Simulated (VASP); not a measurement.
Runs of VASP 6.6.1 on Br. The structure is that of space group Pm-3m (No. 221), or close to it. The cells are those of the table. 

```csv
cell,gap on the mesh (eV),pressure (GPa)
"a = 4.688 Å, 3 atoms",none,-4.8
"a = 4.598 Å, 3 atoms",none,-4.1
"a = 4.643 Å, 3 atoms",none,-4.5
"a = 4.504 Å, 3 atoms",none,(a)
```

Alike in all rows: task single point; level LDA; potentials or basis VASP PAW LDA potentials, release 64 (Br); no spin polarisation; k mesh 6 × 6 × 6; cutoff (eV) 500; smearing fermi-dirac 0.05 eV.

Estimate the missing entries.

(a) -2.9.

Caveats: an odd number of electrons without spin polarisation forces a metal; a magnetic or distorted state may lie lower; the cell stands under tension (at least some runs).

A k mesh can miss the band edges, and the runs leave out spin-orbit coupling on Br.

A gap of «none» marks levels without a gap at the run's occupations.

Timing: 4 timed runs behind this (LDA single point; inputs of 3 atoms) needed 15 to 31 s of wall time each, on one MPI rank of Intel Xeon 8481C. Launch command: `mpirun -np 1 vasp_std > vasp.out`. The hosts were shared with other jobs.
